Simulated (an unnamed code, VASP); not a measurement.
**Two plane-wave programs on Ca3MgF8**

```xyz
12
Lattice="3.7307 -5.3248 0.0000 3.7307 5.3248 0.0000 0.0000 0.0000 3.7864" Properties=species:S:1:pos:R:3 pbc="T T T"
Ca    1.8653    2.6624    0.0000
Ca    3.7307    0.0000    1.8932
Ca    1.8653   -2.6624    0.0000
F     1.7538   -1.2843    1.8932
F     1.7538    1.2843    1.8932
F     3.7307   -4.0860    0.0000
F     3.7307   -1.3343    0.0000
F     3.7307    1.3343    0.0000
F     3.7307    4.0860    0.0000
F     5.7075   -1.2843    1.8932
F     5.7075    1.2843    1.8932
Mg    0.0000    0.0000    1.8932
```

Alike in both runs: task single point; functional PBE; k mesh 4 × 4 × 6; occupations fermi-dirac, width 0.02 eV; no spin polarisation.

|  | VASP | unnamed code |
| --- | --- | --- |
| version | VASP 6.6.1 | unnamed code |
| potentials or method | VASP PAW PBE potentials, release 64 (Ca_sv, F, Mg) | plane waves, PAW |
| plane-wave cutoff (eV) | 600 | 420 |
| valence electrons in the cell | 88 | 96 |

```tsv
	VASP	unnamed code	unnamed code less VASP
gap on the k mesh at the Fermi level (eV)	6.73	6.76	+0.030
pressure (GPa)	3.7	3.7	+0.03
rms of the force components (eV/Å)	0.012	0.007	-0.0048
```

VASP's potentials hold 88 valence electrons a cell and the unnamed code's 96, so a difference there can come from the potentials and not from the codes.

How long it took:

|  | VASP | unnamed code |
| --- | --- | --- |
| wall time | not given | 18 s |
| run on | 1 core | 2 threads |
| processor | Intel Xeon 8259CL | AMD EPYC 7R13 (Zen 3) |
| GPUs | none | 1 NVIDIA H100 GPU |
| launch command | `mpirun -np 1 vasp_std > vasp.out` | not recorded |

Each time is that of a single run on a shared host, so it is rough. A run may also have computed things that aren't shown. The unnamed code was a development build. These times show the scale of the cost.
